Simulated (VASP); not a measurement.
A run of VASP 6.6.1 is set up as follows.

Contents of INCAR:

```
SYSTEM = Be3CdS4
  PREC = Accurate
  ENCUT = 600
  EDIFF = 1E-6
  ISMEAR = 0
  SIGMA = 0.15
  LREAL = .FALSE.
  LASPH = .TRUE.
  NELM = 120
  ALGO = Normal
  ISIF = 2
  LWAVE = .FALSE.
  LCHARG = .FALSE.
  GGA = PE
  NBANDS = 31
  GGA_COMPAT = .FALSE.
```

The input KPOINTS:

```
Automatic mesh
0
G
  2 4 2
  0 0 0
```

POSCAR

```
Be3CdS4
1.0
    6.2005906222      0.0000000000     -0.1660471784
    0.0000000000      3.3396300619      0.0000000000
   -0.1899703358      0.0000000000      5.7107386474
Be Cd S
3 1 4
Direct
    0.5000000000      0.5000000000      0.5000000000
    0.0000000000      0.0000000000      0.0000000000
    0.5000000000      0.5000000000      0.0000000000
    0.0000000000      0.0000000000      0.5000000000
    0.8143346660      0.5000000000      0.8141960584
    0.3635265125      0.0000000000      0.7317848981
    0.6364734875      0.0000000000      0.2682151019
    0.1856653340      0.5000000000      0.1858039416
```

Potentials or basis: VASP PAW PBE potentials, release 64 (Be, Cd, S).

The run is started by

```sh
$ cat potpaw_PBE.64/Be/POTCAR potpaw_PBE.64/Cd/POTCAR potpaw_PBE.64/S/POTCAR > POTCAR
$ mpirun -np 1 vasp_std > vasp.out
```

Estimate the pressure.

0.3 GPa.

Estimate the band gap on the k mesh.

1.53 eV (least direct gap 2.09 eV).

Estimate the largest force.

0.063 eV/Å.

Stress tensor (GPa, compression positive):
```
 0.29  0.00 -0.21
 0.00  0.33  0.00
-0.21  0.00  0.32
```

Caveat: the k points lie up to 0.55 Å⁻¹ apart. A k mesh can miss the band edges.

Run time: the PBE single point behind this (8 atoms in its input) took 76 s of wall time on one MPI rank of Intel Xeon 8481C. The host was shared with other jobs.
